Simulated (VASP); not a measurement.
# Al (P3_121) in VASP: single point with PBEsol

Aim: the single point of Al with PBEsol.

Program: VASP 6.6.1. These are calculated values, not measurements. Logs are shortened: lines on timing, memory, paths and dates and some standing lists are left out, and cuts for length are marked.

### 1 The cell of the first run

The structure is trigonal, space group P3_121 (No. 152). Conventional cell: a = 3.716 Å, b = 3.716 Å, c = 4.216 Å, α = 90.00°, β = 90.00°, γ = 120.00°. Al (site symmetry 2) has 2 Al at 2.02 Å within 2.7 Å.

### 2 Single point, PBEsol

INCAR

```
SYSTEM = Al
  ALGO = Normal
  EDIFF = 1E-6
  ENCUT = 500
  GGA = PS
  GGA_COMPAT = .False.
  ISIF = 2
  ISMEAR = 0
  LASPH = .True.
  LCHARG = .True.
  LELF = .True.
  LREAL = .False.
  LVHAR = .True.
  LWAVE = .False.
  NBANDS = 12
  NELM = 120
  PREC = Accurate
  SIGMA = 0.1
```

KPOINTS

```
k-points
0
Gamma
  6 6 4
  0 0 0
```

POSCAR

```
Al
1.0
    3.7157348468      0.0000000000      0.0000000000
   -1.8578674235      3.2179207711      0.0000000000
    0.0000000000      0.0000000000      4.2156255675
Al
3
Direct
    0.2254000000      0.0000000000      0.3333333333
    0.0000000000      0.2254000000      0.6666666667
    0.7746000000      0.7746000000      0.0000000000
```

Potentials or basis: VASP PAW PBE potentials, release 64 (Al).

Command:

```sh
$ cat potpaw_PBE.64/Al/POTCAR > POTCAR
$ mpirun -np 1 vasp_std > vasp.out
```

OUTCAR:

```text
SYSTEM = Al
   EDIFF = 1E-6
   ENCUT = 500
   GGA = PS
   ISIF = 2
   ISMEAR = 0
   LASPH = .True.
   LREAL = .False.
   NELM = 120
   PREC = Accurate

 ion  position               nearest neighbor table
   1  0.225  0.000  0.333-   3 2.02   2 2.02   3 2.92   3 2.92   2 2.92   2 2.92   2 3.16   3 3.16

   2  0.000  0.225  0.667-   3 2.02   1 2.02   3 2.92   3 2.92   1 2.92   1 2.92   1 3.16   3 3.16

   3  0.775  0.775  0.000-   1 2.02   2 2.02   2 2.92   1 2.92   1 2.92   2 2.92   1 3.16   2 3.16

  LATTYP: Found a hexagonal cell.
 ALAT       =     3.7157348468
 C/A-ratio  =     1.1345334749

  Lattice vectors:

 A1 = (   3.7157348468,   0.0000000000,   0.0000000000)
 A2 = (  -1.8578674235,   3.2179207711,   0.0000000000)
 A3 = (   0.0000000000,   0.0000000000,   4.2156255675)

Analysis of symmetry for initial positions (statically):
=====================================================================
 Subroutine PRICEL returns:
 Original cell was already a primitive cell.

 Routine SETGRP: Setting up the symmetry group for a
 hexagonal supercell.

 Subroutine GETGRP returns: Found  6 space group operations
 (whereof  2 operations were pure point group operations)
 out of a pool of 24 trial point group operations.

The static configuration has the point symmetry C_2 .
 The point group associated with its full space group is D_3 .

Analysis of symmetry for dynamics (positions and initial velocities):
=====================================================================
 Subroutine PRICEL returns:
 Original cell was already a primitive cell.

 Routine SETGRP: Setting up the symmetry group for a
 hexagonal supercell.

 Subroutine GETGRP returns: Found  6 space group operations
 (whereof  2 operations were pure point group operations)
 out of a pool of 24 trial point group operations.

The dynamic configuration has the point symmetry C_2 .
 The point group associated with its full space group is D_3 .

 Subroutine INISYM returns: Found  6 space group operations
 (whereof  2 operations are pure point group operations),
 and found     1 'primitive' translations

----------------------------------------------------------------------------------------

                                     Primitive cell

  volume of cell :      50.4060

  direct lattice vectors                    reciprocal lattice vectors
     3.715734847  0.000000000  0.000000000     0.269125770  0.155379835  0.000000000
[... 98 lines left out ...]
   NELECT =       9.0000    total number of electrons
   NUPDOWN=      -1.0000    fix difference up-down
   EMIN   =  10.00;   EMAX   =-10.00  energy-range for DOS
   EFERMI =   0.00;   METHOD = LEGACY
   ISMEAR =     0;   SIGMA  =   0.10  broadening in eV -4-tet -1-fermi 0-gaus
   EFERMI_NEDOS =   21; number of points for ismear=-14 and -15
   IALGO  =     38    algorithm
   IMIX   =      4    mixing-type and parameters
     AMIX     =   0.40;   BMIX     =  1.00
     AMIX_MAG =   1.60;   BMIX_MAG =  1.00
  volume/ion in A,a.u.               =      16.80       113.39
  Fermi-wavevector in a.u.,A,eV,Ry     =   0.921853  1.742049 11.562405  0.849813
  Thomas-Fermi vector in A             =   2.047315
   LORBIT       =      0    0 simple, 1 ext, 2 COOP (PROOUT), +10 PAW based schemes
   GGA     = PS    functional components
   LHFCALC =     F    Hartree Fock is set to
   AEXX    =    0.0000 exact exchange contribution
   IVDW    =     0    specifies the selected vdW correction
   LEPSILON=     F    determine dielectric tensor
   LRPA    =     F    only Hartree local field effects (RPA)
 non-spin polarized calculation
 Gauss-broadening in eV      SIGMA  =   0.10
  energy-cutoff  :      500.00
  volume of cell :       50.41
 maximum number of plane-waves:      1299
 NGX is ok and might be reduce to    28

 number of electron       9.0000000 magnetization

 Free energy of the ion-electron system (eV)
  ---------------------------------------------------
  ext. energy  EPLUGINS =         0.00000000
  ---------------------------------------------------
  free energy    TOTEN  =        -6.24161372 eV

  energy without entropy =       -6.23695719  energy(sigma->0) =       -6.23928546

 E-fermi :   7.2427     XC(G=0): -10.0452

 val. band max:        7.1510272656   @ k =   0.1667   0.1667   0.5000
 cond. band min:       7.2966939352   @ k =   0.1667   0.1667   0.5000
 fundamental gap:      0.1456666697
 Fermi energy:         7.2426989906

 k-point     1 :       0.0000    0.0000    0.0000
  band No.  band energies     occupation
      1      -3.5205      2.00000
      2       4.3671      2.00000
      3       4.3671      2.00000
      4       8.1493      0.00000
      5       9.2705      0.00000
      6       9.2705      0.00000
      7      11.3138      0.00000
      8      11.3138      0.00000
      9      11.6100      0.00000
     10      15.0485      0.00000
     11      15.0485      0.00000
     12      16.2449      0.00000
[... 331 lines left out ...]
 k-point    24 :       0.3333    0.3333    0.5000
  band No.  band energies     occupation
      1       1.6540      2.00000
      2       1.6540      2.00000
      3       3.9191      2.00000
      4       3.9765      2.00000
      5       4.0277      2.00000
      6       4.0277      2.00000
      7      13.9285      0.00000
      8      15.2984      0.00000
      9      15.2984      0.00000
     10      16.0568      0.00000
     11      16.4728      0.00000
     12      16.4728      0.00000

------------------------ aborting loop because EDIFF is reached ----------------------------------------

  FORCE on cell =-STRESS in cart. coord.  units (eV):
  Direction    XX          YY          ZZ          XY          YZ          ZX
  --------------------------------------------------------------------------------------
  -------------------------------------------------------------------------------------
  Total        9.1528391      9.1528391     21.5702065     -0.0000000      0.0000000      0.0000000
  in kB      290.9271923    290.9271923    685.6189175     -0.0000000      0.0000000      0.0000000
  external PRESSURE =     422.4911007 kB  Pullay stress =       0.0000000 kB

 VOLUME and BASIS-vectors are now :
 -----------------------------------------------------------------------------
  energy-cutoff  :      500.00
  volume of cell :       50.41
      direct lattice vectors                 reciprocal lattice vectors
     3.715734847  0.000000000  0.000000000     0.269125770  0.155379835  0.000000000
    -1.857867423  3.217920771  0.000000000     0.000000000  0.310759671  0.000000000
     0.000000000  0.000000000  4.215625568     0.000000000  0.000000000  0.237212718

 POSITION                                       TOTAL-FORCE (eV/Angst)
 -----------------------------------------------------------------------------------
      0.83753      0.00000      1.40521         9.417673     -0.000000      0.000000
     -0.41876      0.72532      2.81042        -4.708837      8.155944     -0.000000
      1.43910      2.49260      0.00000        -4.708837     -8.155944     -0.000000
 -----------------------------------------------------------------------------------
    total drift:                               -0.000001     -0.000001     -0.000000

  FREE ENERGIE OF THE ION-ELECTRON SYSTEM (eV)
  ---------------------------------------------------
  free  energy   TOTEN  =        -6.2416137168 eV

  energy  without entropy=       -6.2369571933  energy(sigma->0) =       -6.23928546
```

Wall time 9.5 s (1 thread of Intel Xeon 8481C, shared host); peak memory 0.15 GiB.

What came out:

* Free energy: -6.2416 eV
* Pressure: 42.2 GPa
* Largest force: 9.418 eV/Å
* Band gap on the k mesh: zero (an odd number of electrons rules out a gap without spin polarisation)

Forces in eV/Å, atoms in the order of the input:
```
Al   9.418  0.000  0.000
Al  -4.709  8.156  0.000
Al  -4.709 -8.156  0.000
```

Caveat: the k points lie up to 0.37 Å⁻¹ apart, too coarse for converged energies and pressures of a metal; the PAW data sets were made with another functional, which shifts forces and pressure a little.

The gap in the log of VASP goes by the Fermi energy; the results here count the filled bands.